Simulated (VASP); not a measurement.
# HfRh3 (Pm-3m) in VASP: single point with LDA

Aim: the single point of HfRh3 with LDA.

Program: VASP 6.6.1. These are calculated values, not measurements. Logs are shortened: lines on timing, memory, paths and dates and some standing lists are left out, and cuts for length are marked.

## (1) The cell of the first run

The structure is cubic, space group Pm-3m (No. 221). The conventional cell has a = 4.706 Å, b = 4.706 Å, c = 4.706 Å, α = 90.00°, β = 90.00°, γ = 90.00°. Within 3.1 Å of Hf (site symmetry m-3m) lie 6 Rh at 2.35 Å. Rh (site symmetry 4/mmm) has 2 Hf at 2.35 Å within 3.1 Å.

## (2) Single point, LDA

INCAR reads:

```
PREC = Accurate
ENCUT = 500
EDIFF = 1E-6
ISMEAR = -1
SIGMA = 0.05
LREAL = False
LASPH = True
NELM = 120
ALGO = Normal
ISIF = 2
LWAVE = False
LCHARG = True
GGA = CA
LELF = True
LVHAR = True
NBANDS = 36
GGA_COMPAT = False
```

KPOINTS reads:

```
regular mesh
0
Gamma
  5 5 5
```

POSCAR reads:

```
HfRh3
1.0
    4.7055800056      0.0000000000      0.0000000000
    0.0000000000      4.7055800056      0.0000000000
    0.0000000000      0.0000000000      4.7055800056
Hf Rh
1 3
Direct
    0.0000000000      0.0000000000      0.0000000000
    0.5000000000      0.0000000000      0.0000000000
    0.0000000000      0.0000000000      0.5000000000
    0.0000000000      0.5000000000      0.0000000000
```

Potentials or basis: VASP PAW LDA potentials, release 64 (Hf_pv, Rh_pv).

On the command line:

```
cat potpaw_LDA.64/Hf_pv/POTCAR potpaw_LDA.64/Rh_pv/POTCAR > POTCAR
mpirun -np 1 vasp_std > vasp.out
```

OUTCAR:

```text
PREC = Accurate
   ENCUT = 500
   EDIFF = 1E-6
   ISMEAR = -1
   LREAL = False
   LASPH = True
   NELM = 120
   ISIF = 2
   GGA = CA

 ion  position               nearest neighbor table
   1  0.000  0.000  0.000-   2 2.35   3 2.35   4 2.35   3 2.35   4 2.35   2 2.35
   2  0.500  0.000  0.000-   1 2.35   1 2.35   4 3.33   3 3.33   4 3.33   3 3.33   3 3.33   4 3.33
                             3 3.33   4 3.33
   3  0.000  0.000  0.500-   1 2.35   1 2.35   4 3.33   2 3.33   2 3.33   4 3.33   4 3.33   4 3.33
                             2 3.33   2 3.33
   4  0.000  0.500  0.000-   1 2.35   1 2.35   3 3.33   3 3.33   2 3.33   2 3.33   3 3.33   3 3.33
                             2 3.33   2 3.33

  LATTYP: Found a simple cubic cell.
 ALAT       =     4.7055800056

  Lattice vectors:

 A1 = (   4.7055800056,   0.0000000000,   0.0000000000)
 A2 = (   0.0000000000,   4.7055800056,   0.0000000000)
 A3 = (   0.0000000000,   0.0000000000,   4.7055800056)

Analysis of symmetry for initial positions (statically):
=====================================================================
 Subroutine PRICEL returns:
 Original cell was already a primitive cell.

 Routine SETGRP: Setting up the symmetry group for a
 simple cubic supercell.

 Subroutine GETGRP returns: Found 48 space group operations
 (whereof 48 operations were pure point group operations)
 out of a pool of 48 trial point group operations.

The static configuration has the point symmetry O_h .

Analysis of symmetry for dynamics (positions and initial velocities):
=====================================================================
 Subroutine PRICEL returns:
 Original cell was already a primitive cell.

 Routine SETGRP: Setting up the symmetry group for a
 simple cubic supercell.

 Subroutine GETGRP returns: Found 48 space group operations
 (whereof 48 operations were pure point group operations)
 out of a pool of 48 trial point group operations.

The dynamic configuration has the point symmetry O_h .

 Subroutine INISYM returns: Found 48 space group operations
 (whereof 48 operations are pure point group operations),
 and found     1 'primitive' translations

----------------------------------------------------------------------------------------

                                     Primitive cell

[... 75 lines left out ...]
   LSORBIT =      F    spin-orbit coupling
   LASPH  =      T    aspherical Exc in radial PAW
   ENCUT  =  500.0 eV  36.75 Ry    6.06 a.u.   8.58  8.58  8.58*2*pi/ulx,y,z
   NELM   =    120;   NELMIN=  2; NELMDL= -5     # of ELM steps
   EDIFF  = 0.1E-05   stopping-criterion for ELM
   LREAL  =      F    real-space projection
   EDIFFG = 0.1E-04   stopping-criterion for IOM
   NSW    =      0    number of steps for IOM
   IBRION =     -1    ionic relax: 0-MD 1-quasi-New 2-CG
   NFREE  =      0    steps in history (QN), initial steepest desc. (CG)
   ISIF   =      2    stress and relaxation
   ISYM   =      2    0-nonsym 1-usesym 2-fastsym
   POTIM  = 0.5000    time-step for ionic-motion
   TEBEG  =    0.0;   TEEND  =   0.0 temperature during run
   PSTRESS=    0.0 pullay stress
   NELECT =      55.0000    total number of electrons
   NUPDOWN=      -1.0000    fix difference up-down
   EMIN   =  10.00;   EMAX   =-10.00  energy-range for DOS
   EFERMI =   0.00;   METHOD = LEGACY
   ISMEAR =    -1;   SIGMA  =   0.05  broadening in eV -4-tet -1-fermi 0-gaus
   EFERMI_NEDOS =   21; number of points for ismear=-14 and -15
   IALGO  =     38    algorithm
   IMIX   =      4    mixing-type and parameters
     AMIX     =   0.40;   BMIX     =  1.00
     AMIX_MAG =   1.60;   BMIX_MAG =  1.00
  volume/ion in A,a.u.               =      26.05       175.78
  Fermi-wavevector in a.u.,A,eV,Ry     =   1.323069  2.500238 23.817164  1.750512
  Thomas-Fermi vector in A             =   2.452704
   LORBIT       =      0    0 simple, 1 ext, 2 COOP (PROOUT), +10 PAW based schemes
   GGA     = CA    functional components
   LHFCALC =     F    Hartree Fock is set to
   AEXX    =    0.0000 exact exchange contribution
   IVDW    =     0    specifies the selected vdW correction
   LEPSILON=     F    determine dielectric tensor
   LRPA    =     F    only Hartree local field effects (RPA)
 non-spin polarized calculation
  energy-cutoff  :      500.00
  volume of cell :      104.19
 maximum number of plane-waves:      2664
 NGX is ok and might be reduce to    36

 number of electron      54.9999986 magnetization

 Free energy of the ion-electron system (eV)
  ---------------------------------------------------
  ext. energy  EPLUGINS =         0.00000000
  ---------------------------------------------------
  free energy    TOTEN  =       -29.76385547 eV

  energy without entropy =      -29.69789759  energy(sigma->0) =      -29.73087653

 E-fermi :   2.7032     XC(G=0): -10.0359

 val. band max:        2.6462929117   @ k =   0.4000   0.4000   0.2000
 cond. band min:       2.7046754030   @ k =   0.4000   0.2000   0.2000
 fundamental gap:      0.0583824913
 Fermi energy:         2.7031651258

 k-point     1 :       0.0000    0.0000    0.0000
  band No.  band energies     occupation
      1     -42.8229      2.00000
      2     -42.8229      2.00000
      3     -42.8229      2.00000
      4     -42.0928      2.00000
      5     -42.0928      2.00000
      6     -42.0928      2.00000
[... 379 lines left out ...]
     35       6.7940      0.00000
     36       6.9296      0.00000

------------------------ aborting loop because EDIFF is reached ----------------------------------------

  FORCE on cell =-STRESS in cart. coord.  units (eV):
  Direction    XX          YY          ZZ          XY          YZ          ZX
  --------------------------------------------------------------------------------------
  -------------------------------------------------------------------------------------
  Total       -0.3070178     -0.3070178     -0.3070178      0.0000000      0.0000000     -0.0000000
  in kB       -4.7210076     -4.7210076     -4.7210076      0.0000000      0.0000000     -0.0000000
  external PRESSURE =      -4.7210076 kB  Pullay stress =       0.0000000 kB

 VOLUME and BASIS-vectors are now :
 -----------------------------------------------------------------------------
  energy-cutoff  :      500.00
  volume of cell :      104.19
      direct lattice vectors                 reciprocal lattice vectors
     4.705580006  0.000000000  0.000000000     0.212513654  0.000000000  0.000000000
     0.000000000  4.705580006  0.000000000     0.000000000  0.212513654  0.000000000
     0.000000000  0.000000000  4.705580006     0.000000000  0.000000000  0.212513654

 POSITION                                       TOTAL-FORCE (eV/Angst)
 -----------------------------------------------------------------------------------
      0.00000      0.00000      0.00000         0.000000      0.000000      0.000000
      2.35279      0.00000      0.00000         0.000000      0.000000      0.000000
      0.00000      0.00000      2.35279         0.000000      0.000000      0.000000
      0.00000      2.35279      0.00000         0.000000      0.000000      0.000000
 -----------------------------------------------------------------------------------
    total drift:                                0.000000      0.000000     -0.000000

  FREE ENERGIE OF THE ION-ELECTRON SYSTEM (eV)
  ---------------------------------------------------
  free  energy   TOTEN  =       -29.7638554717 eV

  energy  without entropy=      -29.6978975894  energy(sigma->0) =      -29.73087653
```

OSZICAR:

```text
N       E                     dE             d eps       ncg     rms          rms(c)
DAV:   1     0.542795587240E+03    0.54280E+03   -0.32747E+04   800   0.148E+03
DAV:   2    -0.972065186103E+01   -0.55252E+03   -0.53816E+03   792   0.455E+02
DAV:   3    -0.296829869686E+02   -0.19962E+02   -0.19242E+02   856   0.834E+01
DAV:   4    -0.301456391940E+02   -0.46265E+00   -0.45902E+00   792   0.118E+01
DAV:   5    -0.301534945396E+02   -0.78553E-02   -0.78543E-02   812   0.162E+00    0.629E+01
DAV:   6    -0.298994194185E+02    0.25408E+00   -0.84820E-01   784   0.574E+00    0.330E+01
DAV:   7    -0.300175177086E+02   -0.11810E+00   -0.17248E+00   792   0.815E+00    0.129E+01
DAV:   8    -0.297628632674E+02    0.25465E+00   -0.84358E-01   784   0.610E+00    0.136E+00
DAV:   9    -0.297638647195E+02   -0.10015E-02   -0.24422E-02   784   0.691E-01    0.627E-01
DAV:  10    -0.297638274258E+02    0.37294E-04   -0.50260E-04   780   0.128E-01    0.785E-02
DAV:  11    -0.297638532873E+02   -0.25861E-04   -0.86478E-05   816   0.458E-02    0.914E-02
DAV:  12    -0.297638540294E+02   -0.74210E-06   -0.22804E-05   744   0.233E-02    0.338E-02
DAV:  13    -0.297638553234E+02   -0.12940E-05   -0.27564E-06   704   0.894E-03    0.586E-03
DAV:  14    -0.297638554717E+02   -0.14826E-06   -0.28992E-07   416   0.354E-03
   1 F= -.29763855E+02 E0= -.29730877E+02  d E =-.659579E-01
```

stdout:

```text
POSCAR found type information on POSCAR HfRh
 POSCAR found :  2 types and       4 ions
 scaLAPACK will be used
 LDA part: xc-table for (Slater(with rela. corr.)+CA(PZ))
 , standard interpolation
 POSCAR, INCAR and KPOINTS ok, starting setup
 FFT: planning ... GRIDC
 FFT: planning ... GRID_SOFT
 FFT: planning ... GRID
 WAVECAR not read
 entering main loop
```

It took 34 s on 1 thread of Intel Xeon 8481C, shared host; peak memory 0.18 GiB.

What came out:

```
Free energy            : -29.7639 eV
Pressure               : -0.5 GPa
Band gap on the k mesh : zero (an odd number of electrons rules out a gap without spin polarisation)
```

Levels at points of the mesh, in eV from the Fermi level:
```csv
k point,band 24,band 25,band 26,band 27,band 28,band 29,band 30,band 31
"(0.00, 0.00, 0.00)",-0.34,-0.13,-0.13,-0.13,0.37,3.51,3.51,3.58
```

Caveat: spin-orbit coupling is left out, which moves the levels of the heavy elements.

The gap in the log of VASP goes by the Fermi energy; the results here count the filled bands.